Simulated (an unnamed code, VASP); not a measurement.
## One calculation of PbS2, two programs

```
Pb S
1.0
     3.72502    0.00000    0.00000
    -1.86251    3.22596    0.00000
     0.00000    0.00000   20.35753
Pb S
1 2
Direct
  0.00000 0.00000 0.50000
  0.33333 0.66667 0.58246
  0.33333 0.66667 0.41754
```

Alike in both runs: task single point; functional PBE; dispersion D3(BJ); k mesh 33 × 33 × 1; occupations gaussian, width 0.05 eV; no spin polarisation.

```csv
,VASP,unnamed code
version,VASP 6.6.1,unnamed code
potentials or method,"VASP PAW PBE potentials, release 64 (Pb_d, S)","scalar-relativistic, plane waves, PAW"
plane-wave cutoff (eV),400,420
valence electrons in the cell,26,26
```

|  | VASP | unnamed code | unnamed code less VASP |
| --- | --- | --- | --- |
| gap on the k mesh at the Fermi level (eV) | 0.14 | 0.14 | +0.008 |

Neither program's run includes spin-orbit coupling.

How long it took:

|  | VASP | unnamed code |
| --- | --- | --- |
| wall time | not given | 101 s |
| run on | 1 core | 1 thread |
| processor | virtual AMD Turin | Arm Neoverse N1 |
| launch command | `mpirun -np 1 vasp_std > vasp.out` | `dft run input.yaml --threads 1 --pin off --max-ram 2211MiB --backend cpu --events-out ev --progress --plain --runs-dir out` |

Each time is that of a single run on a shared host, so it is rough. A run may also have computed things that aren't shown. The unnamed code was a development build. These times show the scale of the cost.
